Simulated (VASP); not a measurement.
# Na in VASP: notebook, part 2 of 3

VASP 6.6.1. The steps go on from the part before.

### Step 3. Single point, PBE (strain +0.015 along x and y, +0.015 along z)

File INCAR:

```
SYSTEM = Na
PREC = Accurate
ENCUT = 520
EDIFF = 1E-7
ISMEAR = 0
SIGMA = 0.15
LREAL = .False.
LASPH = .True.
NELM = 100
ALGO = Fast
ISIF = 2
LWAVE = .False.
LCHARG = .False.
GGA = PE
NBANDS = 10
```

File KPOINTS:

```
Automatic mesh
0
Gamma
  16 16 16
  0 0 0
```

File POSCAR:

```
Na
1.0
   -2.1492625000      2.1492625000      2.1492625000
    2.1492625000     -2.1492625000      2.1492625000
    2.1492625000      2.1492625000     -2.1492625000
Na
1
Direct
    0.0000000000      0.0000000000      0.0000000000
```

Potentials or basis: VASP PAW PBE potentials, release 64 (Na_pv).

On the command line:

```
> cat potpaw_PBE.64/Na_pv/POTCAR > POTCAR
> mpirun -np 1 vasp_std > vasp.out
```

OUTCAR:

```text
SYSTEM = Na
   PREC = Accurate
   ENCUT = 520
   EDIFF = 1E-7
   ISMEAR = 0
   LREAL = .False.
   LASPH = .True.
   NELM = 100
   ISIF = 2
   GGA = PE

 ion  position               nearest neighbor table
   1  0.000  0.000  0.000-

  LATTYP: Found a body centered cubic cell.
 ALAT       =     4.2985250000

  Lattice vectors:

 A1 = (  -2.1492625000,   2.1492625000,   2.1492625000)
 A2 = (   2.1492625000,  -2.1492625000,   2.1492625000)
 A3 = (   2.1492625000,   2.1492625000,  -2.1492625000)

Analysis of symmetry for initial positions (statically):
=====================================================================
 Subroutine PRICEL returns:
 Original cell was already a primitive cell.

 Routine SETGRP: Setting up the symmetry group for a
 body centered cubic supercell.

 Subroutine GETGRP returns: Found 48 space group operations
 (whereof 48 operations were pure point group operations)
 out of a pool of 48 trial point group operations.

The static configuration has the point symmetry O_h .

Analysis of symmetry for dynamics (positions and initial velocities):
=====================================================================
 Subroutine PRICEL returns:
 Original cell was already a primitive cell.

 Routine SETGRP: Setting up the symmetry group for a
 body centered cubic supercell.

 Subroutine GETGRP returns: Found 48 space group operations
 (whereof 48 operations were pure point group operations)
 out of a pool of 48 trial point group operations.

The dynamic configuration has the point symmetry O_h .

 Subroutine INISYM returns: Found 48 space group operations
 (whereof 48 operations are pure point group operations),
 and found     1 'primitive' translations

----------------------------------------------------------------------------------------

                                     Primitive cell

  volume of cell :      39.7126

  direct lattice vectors                    reciprocal lattice vectors
    -2.149262500  2.149262500  2.149262500     0.000000000  0.232637940  0.232637940
     2.149262500 -2.149262500  2.149262500     0.232637940  0.000000000  0.232637940
     2.149262500  2.149262500 -2.149262500     0.232637940  0.232637940  0.000000000

  length of vectors
     3.722631849  3.722631849  3.722631849     0.328999730  0.328999730  0.328999730

  position of ions in fractional coordinates (direct lattice)
     0.000000000  0.000000000  0.000000000

  ion indices of the primitive-cell ions
   primitive index   ion index
                 1           1

----------------------------------------------------------------------------------------

 KPOINTS: Automatic mesh

Automatic generation of k-mesh.
 Grid dimensions read from file:
 generate k-points for:   16   16   16

 Generating k-lattice:

  Cartesian coordinates                     Fractional coordinates (reciprocal lattice)
     0.000000000  0.014539871  0.014539871     0.062500000  0.000000000  0.000000000
     0.014539871  0.000000000  0.014539871     0.000000000  0.062500000  0.000000000
     0.014539871  0.014539871  0.000000000     0.000000000  0.000000000  0.062500000

  Length of vectors
     0.020562483  0.020562483  0.020562483

  Shift w.r.t. Gamma in fractional coordinates (k-lattice)
     0.000000000  0.000000000  0.000000000

 Subroutine IBZKPT returns following result:
 ===========================================

 Found    145 irreducible k-points:

 Following reciprocal coordinates:
            Coordinates               Weight
  0.000000  0.000000  0.000000      1.000000
  0.062500  0.000000  0.000000     12.000000
  0.125000  0.000000  0.000000     12.000000
  0.187500  0.000000  0.000000     12.000000
  0.250000  0.000000  0.000000     12.000000
  0.312500  0.000000  0.000000     12.000000
[... 16 lines left out ...]
  0.187500  0.187500  0.000000     24.000000
  0.250000  0.187500  0.000000     48.000000
 [... further k-points ...]
   k-points           NKPTS =    145   k-points in BZ     NKDIM =    145   number of bands    NBANDS=     10
   number of dos      NEDOS =    301   number of ions     NIONS =      1
   total plane-waves  NPLWV =  21952
   dimension x,y,z NGX =    28 NGY =   28 NGZ =   28
   dimension x,y,z NGXF=    56 NGYF=   56 NGZF=   56
   ions per type =               1
   NGX,Y,Z   is equivalent  to a cutoff of  12.50, 12.50, 12.50 a.u.
   NGXF,Y,Z  is equivalent  to a cutoff of  25.01, 25.01, 25.01 a.u.
 SYSTEM =  Na
   PREC   = accura    normal or accurate (medium, high low for compatibility)
   ISTART =      0    job   : 0-new  1-cont  2-samecut
   ICHARG =      2    charge: 1-file 2-atom 10-const
   ISPIN  =      1    spin polarized calculation?
   LNONCOLLINEAR =      F non collinear calculations
   LSORBIT =      F    spin-orbit coupling
   LASPH  =      T    aspherical Exc in radial PAW
   ENCUT  =  520.0 eV  38.22 Ry    6.18 a.u.   6.92  6.92  6.92*2*pi/ulx,y,z
   NELM   =    100;   NELMIN=  2; NELMDL= -5     # of ELM steps
   EDIFF  = 0.1E-06   stopping-criterion for ELM
   LREAL  =      F    real-space projection
   EDIFFG = 0.1E-05   stopping-criterion for IOM
   NSW    =      0    number of steps for IOM
   IBRION =     -1    ionic relax: 0-MD 1-quasi-New 2-CG
   NFREE  =      0    steps in history (QN), initial steepest desc. (CG)
   ISIF   =      2    stress and relaxation
   ISYM   =      2    0-nonsym 1-usesym 2-fastsym
   POTIM  = 0.5000    time-step for ionic-motion
   TEBEG  =    0.0;   TEEND  =   0.0 temperature during run
   PSTRESS=    0.0 pullay stress
   NELECT =       7.0000    total number of electrons
   NUPDOWN=      -1.0000    fix difference up-down
   EMIN   =  10.00;   EMAX   =-10.00  energy-range for DOS
   EFERMI =   0.00;   METHOD = LEGACY
   ISMEAR =     0;   SIGMA  =   0.15  broadening in eV -4-tet -1-fermi 0-gaus
   EFERMI_NEDOS =   21; number of points for ismear=-14 and -15
   IALGO  =     68    algorithm
   IMIX   =      4    mixing-type and parameters
     AMIX     =   0.40;   BMIX     =  1.00
     AMIX_MAG =   1.60;   BMIX_MAG =  1.00
  volume/ion in A,a.u.               =      39.71       267.99
  Fermi-wavevector in a.u.,A,eV,Ry     =   0.917906  1.734590 11.463600  0.842551
  Thomas-Fermi vector in A             =   2.042927
   LORBIT       =      0    0 simple, 1 ext, 2 COOP (PROOUT), +10 PAW based schemes
   GGA     = PE    functional components
   LHFCALC =     F    Hartree Fock is set to
   AEXX    =    0.0000 exact exchange contribution
   IVDW    =     0    specifies the selected vdW correction
   LEPSILON=     F    determine dielectric tensor
   LRPA    =     F    only Hartree local field effects (RPA)
 non-spin polarized calculation
 RMM-DIIS sequential band-by-band and
 Gauss-broadening in eV      SIGMA  =   0.15
  energy-cutoff  :      520.00
  volume of cell :       39.71
 maximum number of plane-waves:      1088
   NGX = 13   NGY = 13   NGZ = 13

 number of electron       7.0000006 magnetization

 Free energy of the ion-electron system (eV)
  ---------------------------------------------------
  ext. energy  EPLUGINS =         0.00000000
  ---------------------------------------------------
  free energy    TOTEN  =        -1.30980856 eV

  energy without entropy =       -1.30451486  energy(sigma->0) =       -1.30716171

 E-fermi :   0.1397     XC(G=0):  -6.3259

 val. band max:        0.1294189445   @ k =  -0.3750   0.4375   0.1250
 cond. band min:       0.1883773041   @ k =  -0.4375   0.4375   0.0625
 fundamental gap:      0.0589583595
 Fermi energy:         0.1397447953

 k-point     1 :       0.0000    0.0000    0.0000
  band No.  band energies     occupation
      1     -24.8197      2.00000
      2     -24.8197      2.00000
      3     -24.8197      2.00000
      4      -2.9977      2.00000
      5      11.4311      0.00000
      6      11.4311      0.00000
      7      11.4311      0.00000
      8      12.3938      0.00000
      9      12.3940      0.00000
     10      12.9361      0.00000

 k-point     2 :       0.0625    0.0000    0.0000
  band No.  band energies     occupation
      1     -24.8208      2.00000
      2     -24.8201      2.00000
      3     -24.8197      2.00000
      4      -2.9320      2.00000
      5      10.4878      0.00000
      6      10.9797      0.00000
      7      11.1262      0.00000
      8      11.7762      0.00000
      9      11.9187      0.00000
     10      13.0713      0.00000
[... 274 lines left out ...]
 k-point    24 :       0.2500    0.1875    0.0000
  band No.  band energies     occupation
      1     -24.8413      2.00000
      2     -24.8287      2.00000
      3     -24.8220      2.00000
      4      -0.6195      2.00000
      5       4.2382      0.00000
      6       5.3981      0.00000
      7       8.3445      0.00000
      8      11.0139      0.00000
      9      12.2170      0.00000
     10      14.0818      0.00000

 [... further k-points ...]
[... 5 lines left out ...]
  --------------------------------------------------------------------------------------
  -------------------------------------------------------------------------------------
  Total       -0.1249415     -0.1249415     -0.1249415     -0.0000000      0.0000000     -0.0000000
  in kB       -5.0406782     -5.0406782     -5.0406782     -0.0000000      0.0000000     -0.0000000
  external PRESSURE =      -5.0406782 kB  Pullay stress =       0.0000000 kB

 VOLUME and BASIS-vectors are now :
 -----------------------------------------------------------------------------
  energy-cutoff  :      520.00
  volume of cell :       39.71
      direct lattice vectors                 reciprocal lattice vectors
    -2.149262500  2.149262500  2.149262500     0.000000000  0.232637940  0.232637940
     2.149262500 -2.149262500  2.149262500     0.232637940  0.000000000  0.232637940
     2.149262500  2.149262500 -2.149262500     0.232637940  0.232637940  0.000000000

 POSITION                                       TOTAL-FORCE (eV/Angst)
 -----------------------------------------------------------------------------------
      0.00000      0.00000      0.00000         0.000000      0.000000     -0.000000
 -----------------------------------------------------------------------------------
    total drift:                               -0.000000     -0.000000     -0.000000

  FREE ENERGIE OF THE ION-ELECTRON SYSTEM (eV)
  ---------------------------------------------------
  free  energy   TOTEN  =        -1.3098085551 eV

  energy  without entropy=       -1.3045148590  energy(sigma->0) =       -1.30716171
```

OSZICAR:

```text
N       E                     dE             d eps       ncg     rms          rms(c)
DAV:   1     0.272573595941E+02    0.27257E+02   -0.37673E+03  2906   0.576E+02
DAV:   2    -0.703196644047E+00   -0.27961E+02   -0.27842E+02  2984   0.143E+02
DAV:   3    -0.130530152939E+01   -0.60210E+00   -0.60170E+00  3562   0.231E+01
DAV:   4    -0.131014858907E+01   -0.48471E-02   -0.48467E-02  3490   0.204E+00
DAV:   5    -0.131021521156E+01   -0.66622E-04   -0.66622E-04  3324   0.235E-01    0.202E-01
RMM:   6    -0.130997648779E+01    0.23872E-03   -0.24964E-04  3876   0.167E-01    0.136E-01
RMM:   7    -0.130980491186E+01    0.17158E-03   -0.57339E-04  3939   0.216E-01    0.160E-02
RMM:   8    -0.130980504000E+01   -0.12814E-06   -0.13256E-04  3963   0.197E-01    0.381E-03
RMM:   9    -0.130980784059E+01   -0.28006E-05   -0.26110E-05  4300   0.563E-02    0.244E-03
RMM:  10    -0.130980853294E+01   -0.69235E-06   -0.75983E-06  4134   0.458E-02    0.159E-03
RMM:  11    -0.130980851558E+01    0.17362E-07   -0.21527E-06  4378   0.159E-02    0.324E-04
RMM:  12    -0.130980855513E+01   -0.39546E-07   -0.45768E-07  2911   0.944E-03
   1 F= -.13098086E+01 E0= -.13071617E+01  d E =-.529370E-02
```

stdout:

```text
POSCAR found type information on POSCAR Na
 POSCAR found :  1 types and       1 ions
 scaLAPACK will be used
 LDA part: xc-table for (Slater+PW92), standard interpolation
 POSCAR, INCAR and KPOINTS ok, starting setup
 FFT: planning ... GRIDC
 FFT: planning ... GRID_SOFT
 FFT: planning ... GRID
 WAVECAR not read
 entering main loop
```

Wall time 19 s (1 thread of Intel Xeon 6975P-C (Granite Rapids), shared host); peak memory 0.17 GiB.

Results:

```
Free energy            : -1.3098 eV
Pressure               : -0.5 GPa
Band gap on the k mesh : zero (an odd number of electrons rules out a gap without spin polarisation)
```

Levels at points of the mesh, in eV from the Fermi level:
| k point | band 1 | band 2 | band 3 | band 4 | band 5 | band 6 | band 7 | band 8 |
| --- | --- | --- | --- | --- | --- | --- | --- | --- |
| (0.00, 0.00, 0.00) | -24.96 | -24.96 | -24.96 | -3.14 | 11.29 | 11.29 | 11.29 | 12.25 |
| (0.50, 0.00, 0.00) | -24.99 | -24.97 | -24.96 | 0.74 | 1.14 | 7.92 | 8.70 | 8.87 |
| (0.50, 0.50, 0.50) | -24.98 | -24.98 | -24.98 | 4.41 | 4.41 | 4.67 | 4.67 | 4.67 |

Caveat: the cell differs from its parent crystal (strain +0.015 along x and y, +0.015 along z).

(Continued in part 3 of 3.)

The gap in the log of VASP goes by the Fermi energy; the results here count the filled bands.